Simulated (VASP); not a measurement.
# C (a cell with a defect) in VASP: single point with LDA

Aim: the single point of C (a cell with a defect) with LDA.

Everything below comes from runs of VASP 6.6.1. Logs are shortened: lines on timing, memory, paths and dates and some standing lists are left out, and cuts for length are marked.

### 1 The cell of the first run

The cell holds a defect, 15 atoms: a = 7.933 Å, b = 7.132 Å, c = 4.912 Å, α = 80.09°, β = 62.33°, γ = 37.59°.

### 2 Single point, LDA

Input file INCAR:

```
PREC = Accurate
ENCUT = 520
EDIFF = 1E-6
ISMEAR = -1
SIGMA = 0.3
LREAL = F
LASPH = T
NELM = 120
ALGO = Normal
ISIF = 2
LWAVE = F
LCHARG = F
ISYM = 0
NBANDS = 43
GGA_COMPAT = F
```

Input file KPOINTS:

```
Automatic mesh
0
Gamma
  4 4 4
  0.5 0.5 0.5
```

Input file POSCAR:

```
C
1.0
    0.0000000000      4.2540000000      6.6960000000
    2.4560000000      0.0000000000      6.6960000000
    2.4560000000      4.2540000000      0.0000000000
C
15
Direct
    0.0833333333      0.4166666667      0.0833333333
    0.0833333333      0.4166666667      0.5833333333
    0.4166666667      0.0833333333      0.9166666667
    0.0833333333      0.9166666667      0.0833333333
    0.4166666667      0.5833333333      0.4166666667
    0.0833333333      0.9166666667      0.5833333333
    0.4166666667      0.5833333333      0.9166666667
    0.5833333333      0.4166666667      0.0833333333
    0.9166666667      0.0833333333      0.4166666667
    0.5833333333      0.4166666667      0.5833333333
    0.9166666667      0.0833333333      0.9166666667
    0.5833333333      0.9166666667      0.0833333333
    0.9166666667      0.5833333333      0.4166666667
    0.5833333333      0.9166666667      0.5833333333
    0.9166666667      0.5833333333      0.9166666667
```

Potentials or basis: VASP PAW LDA potentials, release 64 (C).

Run with:

```console
$ cat potpaw_LDA.64/C/POTCAR > POTCAR
$ mpirun -np 1 vasp_std > vasp.out
```

OUTCAR:

```text
PREC = Accurate
   ENCUT = 520
   EDIFF = 1E-6
   ISMEAR = -1
   LREAL = F
   LASPH = T
   NELM = 120
   ISIF = 2
   ISYM = 0

 ion  position               nearest neighbor table
   1  0.083  0.417  0.083-   3 1.42  13 1.42  15 1.42
   2  0.083  0.417  0.583-  15 1.42  13 1.42
   3  0.417  0.083  0.917-   1 1.42  14 1.42  12 1.42
   4  0.083  0.917  0.083-   7 1.42   9 1.42  11 1.42
   5  0.417  0.583  0.417-   6 1.42   8 1.42  10 1.42
   6  0.083  0.917  0.583-   5 1.42  11 1.42   9 1.42
   7  0.417  0.583  0.917-   4 1.42  10 1.42   8 1.42
   8  0.583  0.417  0.083-   5 1.42  11 1.42   7 1.42
   9  0.917  0.083  0.417-   4 1.42  10 1.42   6 1.42
  10  0.583  0.417  0.583-   7 1.42   9 1.42   5 1.42
  11  0.917  0.083  0.917-   6 1.42   8 1.42   4 1.42
  12  0.583  0.917  0.083-  15 1.42   3 1.42
  13  0.917  0.583  0.417-   1 1.42  14 1.42   2 1.42
  14  0.583  0.917  0.583-   3 1.42  13 1.42
  15  0.917  0.583  0.917-   2 1.42  12 1.42   1 1.42

IMPORTANT INFORMATION: All symmetrisations will be switched off!
NOSYMM: (Re-)initialisation of all symmetry stuff for point group C_1.

----------------------------------------------------------------------------------------

                                     Primitive cell

  volume of cell :     139.9173

  direct lattice vectors                    reciprocal lattice vectors
     0.000000000  4.254000000  6.696000000    -0.203583062  0.117536436  0.074671446
     2.456000000  0.000000000  6.696000000     0.203583062 -0.117536436  0.074671446
     2.456000000  4.254000000  0.000000000     0.203583062  0.117536436 -0.074671446

  length of vectors
     7.933027921  7.132205269  4.912072068     0.246650971  0.246650971  0.246650971

  position of ions in fractional coordinates (direct lattice)
     0.083333333  0.416666667  0.083333333
     0.083333333  0.416666667  0.583333333
     0.416666667  0.083333333  0.916666667
     0.083333333  0.916666667  0.083333333
     0.416666667  0.583333333  0.416666667
     0.083333333  0.916666667  0.583333333
     0.416666667  0.583333333  0.916666667
     0.583333333  0.416666667  0.083333333
     0.916666667  0.083333333  0.416666667
     0.583333333  0.416666667  0.583333333
     0.916666667  0.083333333  0.916666667
     0.583333333  0.916666667  0.083333333
     0.916666667  0.583333333  0.416666667
     0.583333333  0.916666667  0.583333333
     0.916666667  0.583333333  0.916666667

  ion indices of the primitive-cell ions
   primitive index   ion index
                 1           1
                 2           2
                 3           3
                 4           4
                 5           5
                 6           6
                 7           7
                 8           8
                 9           9
                10          10
                11          11
                12          12
                13          13
                14          14
                15          15

----------------------------------------------------------------------------------------

 KPOINTS: Automatic mesh

Automatic generation of k-mesh.
 Grid dimensions read from file:
 generate k-points for:    4    4    4

 Generating k-lattice:

  Cartesian coordinates                     Fractional coordinates (reciprocal lattice)
    -0.050895765  0.029384109  0.018667861     0.250000000  0.000000000  0.000000000
     0.050895765 -0.029384109  0.018667861     0.000000000  0.250000000  0.000000000
     0.050895765  0.029384109 -0.018667861     0.000000000  0.000000000  0.250000000

  Length of vectors
     0.061662743  0.061662743  0.061662743

  Shift w.r.t. Gamma in fractional coordinates (k-lattice)
     0.500000000  0.500000000  0.500000000

 Subroutine IBZKPT returns following result:
 ===========================================

 Found    128 irreducible k-points:

 Following reciprocal coordinates:
            Coordinates               Weight
  0.125000  0.125000  0.125000      2.000000
 -0.125000  0.000000  0.000000      2.000000
  0.000000 -0.125000  0.000000      2.000000
  0.000000  0.000000 -0.125000      2.000000
  0.375000  0.125000  0.125000      2.000000
 -0.375000 -0.250000 -0.250000      2.000000
[... 16 lines left out ...]
 -0.250000 -0.375000 -0.000000      2.000000
  0.250000  0.250000 -0.125000      2.000000
 [... further k-points ...]
   k-points           NKPTS =    128   k-points in BZ     NKDIM =    128   number of bands    NBANDS=     43
   number of dos      NEDOS =    301   number of ions     NIONS =     15
   total plane-waves  NPLWV = 129600
   dimension x,y,z NGX =    60 NGY =   54 NGZ =   40
   dimension x,y,z NGXF=   120 NGYF=  108 NGZF=   80
   ions per type =              15
   NGX,Y,Z   is equivalent  to a cutoff of  12.57, 12.59, 13.54 a.u.
   NGXF,Y,Z  is equivalent  to a cutoff of  25.15, 25.17, 27.08 a.u.
 SYSTEM =  unknown system
   PREC   = accura    normal or accurate (medium, high low for compatibility)
   ISTART =      0    job   : 0-new  1-cont  2-samecut
   ICHARG =      2    charge: 1-file 2-atom 10-const
   ISPIN  =      1    spin polarized calculation?
   LNONCOLLINEAR =      F non collinear calculations
   LSORBIT =      F    spin-orbit coupling
   LASPH  =      T    aspherical Exc in radial PAW
   ENCUT  =  520.0 eV  38.22 Ry    6.18 a.u.  14.75 13.26  9.13*2*pi/ulx,y,z
   NELM   =    120;   NELMIN=  2; NELMDL= -5     # of ELM steps
   EDIFF  = 0.1E-05   stopping-criterion for ELM
   LREAL  =      F    real-space projection
   EDIFFG = 0.1E-04   stopping-criterion for IOM
   NSW    =      0    number of steps for IOM
   IBRION =     -1    ionic relax: 0-MD 1-quasi-New 2-CG
   NFREE  =      0    steps in history (QN), initial steepest desc. (CG)
   ISIF   =      2    stress and relaxation
   ISYM   =      0    0-nonsym 1-usesym 2-fastsym
   POTIM  = 0.5000    time-step for ionic-motion
   TEBEG  =    0.0;   TEEND  =   0.0 temperature during run
   PSTRESS=    0.0 pullay stress
   NELECT =      60.0000    total number of electrons
   NUPDOWN=      -1.0000    fix difference up-down
   EMIN   =  10.00;   EMAX   =-10.00  energy-range for DOS
   EFERMI =   0.00;   METHOD = LEGACY
   ISMEAR =    -1;   SIGMA  =   0.30  broadening in eV -4-tet -1-fermi 0-gaus
   EFERMI_NEDOS =   21; number of points for ismear=-14 and -15
   IALGO  =     38    algorithm
   IMIX   =      4    mixing-type and parameters
     AMIX     =   0.40;   BMIX     =  1.00
     AMIX_MAG =   1.60;   BMIX_MAG =  1.00
  volume/ion in A,a.u.               =       9.33        62.95
  Fermi-wavevector in a.u.,A,eV,Ry     =   1.234530  2.332923 20.736138  1.524063
  Thomas-Fermi vector in A             =   2.369216
   LORBIT       =      0    0 simple, 1 ext, 2 COOP (PROOUT), +10 PAW based schemes
   GGA     = CA    functional components
   LHFCALC =     F    Hartree Fock is set to
   AEXX    =    0.0000 exact exchange contribution
   IVDW    =     0    specifies the selected vdW correction
   LEPSILON=     F    determine dielectric tensor
   LRPA    =     F    only Hartree local field effects (RPA)
 non-spin polarized calculation
  energy-cutoff  :      520.00
  volume of cell :      139.92
 maximum number of plane-waves:      3780
   NGX = 29   NGY = 27   NGZ = 19

 number of electron      60.0000002 magnetization

 Free energy of the ion-electron system (eV)
  ---------------------------------------------------
  ext. energy  EPLUGINS =         0.00000000
  ---------------------------------------------------
  free energy    TOTEN  =      -144.41873826 eV

  energy without entropy =     -143.70848049  energy(sigma->0) =     -144.06360937

 E-fermi :   3.7440     XC(G=0): -10.5529

 val. band max:        3.7393286281   @ k =  -0.1250   0.2500  -0.2500
 cond. band min:       3.7493629469   @ k =  -0.2500  -0.0000  -0.3750
 fundamental gap:      0.0100343188
 Fermi energy:         3.7440070069

 k-point     1 :       0.1250    0.1250    0.1250
  band No.  band energies     occupation
      1     -15.2966      2.00000
      2     -14.4691      2.00000
      3     -10.9851      2.00000
      4     -10.6843      2.00000
      5     -10.3570      2.00000
      6     -10.3451      2.00000
[... 34 lines left out ...]
     41      11.9474      0.00000
     42      12.0136      0.00000

 k-point     2 :      -0.1250    0.0000    0.0000
  band No.  band energies     occupation
      1     -15.2966      2.00000
      2     -14.4691      2.00000
      3     -10.9851      2.00000
      4     -10.6843      2.00000
      5     -10.3570      2.00000
      6     -10.3451      2.00000
[... 34 lines left out ...]
     41      11.9439      0.00000
     42      12.0099      0.00000

 k-point     3 :       0.0000   -0.1250    0.0000
  band No.  band energies     occupation
      1     -15.2966      2.00000
      2     -14.4691      2.00000
      3     -10.9851      2.00000
      4     -10.6843      2.00000
      5     -10.3570      2.00000
      6     -10.3451      2.00000
[... 897 lines left out ...]
      4     -10.6651      2.00000
      5     -10.3576      2.00000
      6     -10.3411      2.00000
[... 34 lines left out ...]
     41      11.9859      0.00000
     42      12.0106      0.00000

 k-point    24 :       0.2500    0.2500   -0.1250
  band No.  band energies     occupation
      1     -15.2801      2.00000
      2     -14.4925      2.00000
      3     -11.0018      2.00000
      4     -10.6651      2.00000
      5     -10.3576      2.00000
      6     -10.3411      2.00000
[... 34 lines left out ...]
     41      12.0007      0.00000
     42      12.0241      0.00000

 [... further k-points ...]

 [bands above 42 left out]

------------------------ aborting loop because EDIFF is reached ----------------------------------------

  FORCE on cell =-STRESS in cart. coord.  units (eV):
  Direction    XX          YY          ZZ          XY          YZ          ZX
  --------------------------------------------------------------------------------------
  -------------------------------------------------------------------------------------
  Total       -7.9571976     -8.4647782     -0.6067167     -0.0000504     -0.0001436      0.0000003
  in kB      -91.1170053    -96.9292549     -6.9474472     -0.0005771     -0.0016446      0.0000031
  external PRESSURE =     -64.9979025 kB  Pullay stress =       0.0000000 kB

 VOLUME and BASIS-vectors are now :
 -----------------------------------------------------------------------------
  energy-cutoff  :      520.00
  volume of cell :      139.92
      direct lattice vectors                 reciprocal lattice vectors
     0.000000000  4.254000000  6.696000000    -0.203583062  0.117536436  0.074671446
     2.456000000  0.000000000  6.696000000     0.203583062 -0.117536436  0.074671446
     2.456000000  4.254000000  0.000000000     0.203583062  0.117536436 -0.074671446

 POSITION                                       TOTAL-FORCE (eV/Angst)
 -----------------------------------------------------------------------------------
      1.22800      0.70900      3.34800        -0.000034     -0.053240      0.000023
      2.45600      2.83600      3.34800         1.555566     -0.888733      0.000014
      2.45600      5.67200      3.34800         0.507484     -0.275047     -0.000020
      2.45600      0.70900      6.69600        -0.000036      0.023728      0.000022
      2.45600      3.54500      6.69600         0.000036     -0.036093     -0.000022
      3.68400      2.83600      6.69600        -0.000035      0.030376      0.043191
      3.68400      5.67200      6.69600         0.000037     -0.041525      0.014629
      1.22800      2.83600      6.69600        -0.000035      0.030374     -0.043146
      1.22800      5.67200      6.69600         0.000036     -0.041527     -0.014675
      2.45600      4.96300      6.69600        -0.000037      0.023727      0.000022
      2.45600      7.79900      6.69600         0.000035     -0.036092     -0.000023
      2.45600      2.83600     10.04400        -1.555602     -0.888732      0.000007
      2.45600      5.67200     10.04400        -0.507418     -0.275050     -0.000021
      3.68400      4.96300     10.04400        -0.000030      1.800375      0.000016
      3.68400      7.79900     10.04400         0.000033      0.627458     -0.000019
 -----------------------------------------------------------------------------------
    total drift:                               -0.000004      0.000096     -0.000001

  FREE ENERGIE OF THE ION-ELECTRON SYSTEM (eV)
  ---------------------------------------------------
  free  energy   TOTEN  =      -144.4187382561 eV

  energy  without entropy=     -143.7084804883  energy(sigma->0) =     -144.06360937
```

Wall time 34 min (1 thread of Intel Xeon 8259CL, shared host); peak memory 0.6 GiB.

Results:

- Free energy: -144.4187 eV
- Pressure: -6.5 GPa
- Largest force: 1.800 eV/Å
- Band gap on the k mesh: zero (bands 30 and 31 overlap by 0.35 eV)

Forces on the atoms (eV/Å):
```
C    0.000 -0.053  0.000
C    1.556 -0.889  0.000
C    0.507 -0.275  0.000
C    0.000  0.024  0.000
C    0.000 -0.036  0.000
C    0.000  0.030  0.043
C    0.000 -0.042  0.015
C    0.000  0.030 -0.043
C    0.000 -0.042 -0.015
C    0.000  0.024  0.000
C    0.000 -0.036  0.000
C   -1.556 -0.889  0.000
C   -0.507 -0.275  0.000
C    0.000  1.800  0.000
C    0.000  0.627  0.000
```

Stress tensor (GPa, compression positive):
```
-9.11  0.00  0.00
 0.00 -9.69  0.00
 0.00  0.00 -0.69
```

Caveat: the k points lie up to 0.39 Å⁻¹ apart; so wide a smearing shifts energies and pressures.
